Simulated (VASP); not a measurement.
Write the native input for VASP 6.6.1 that does the following.

```
Task                   : single point
Functional             : PBE
Potentials or basis    : VASP PAW PBE potentials, release 64 (Ru_pv)
Cutoff                 : 520 eV
k mesh                 : 18 × 18 × 10
Occupations            : gaussian, width 0.15 eV
Spin                   : no spin polarisation
Dipole correction      : no
Further INCAR settings : ALGO = Fast; EDIFF = 1e-07; NBANDS = 21
```

The structure of Ru lies in POSCAR:

```
Ru
1.0
    2.7833000000      0.0000000000      0.0000000000
   -1.3916500000      2.4104085063      0.0000000000
    0.0000000000      0.0000000000      4.4685000000
Ru
2
Direct
    0.3333333333      0.6666666667      0.2500000000
    0.6666666667      0.3333333333      0.7500000000
```

One way to write it, as run:

INCAR

```
SYSTEM = Ru
  ALGO = Fast
  EDIFF = 1E-7
  ENCUT = 520
  GGA = PE
  ISIF = 2
  ISMEAR = 0
  LASPH = .True.
  LCHARG = .False.
  LREAL = .False.
  LWAVE = .False.
  NBANDS = 21
  NELM = 80
  PREC = Accurate
  SIGMA = 0.15
```

KPOINTS

```
k-points
0
Gamma
  18 18 10
  0 0 0
```

Potentials or basis: VASP PAW PBE potentials, release 64 (Ru_pv).

Launch:

```bash
$ cat potpaw_PBE.64/Ru_pv/POTCAR > POTCAR
$ mpirun -np 1 vasp_std > vasp.out
```

It gave:

| Item | Value |
| --- | --- |
| Pressure | -21.7 GPa |
| Band gap on the k mesh | zero (bands 14 and 15 overlap by 2.65 eV) |

Caveat: the stress differs along the axes, from -26 to -19 GPa.

It took 71 s on 1 thread of Intel(R) Xeon(R) Platinum 8488C (Sapphire Rapids), on a shared host, peak memory 0.23 GiB.
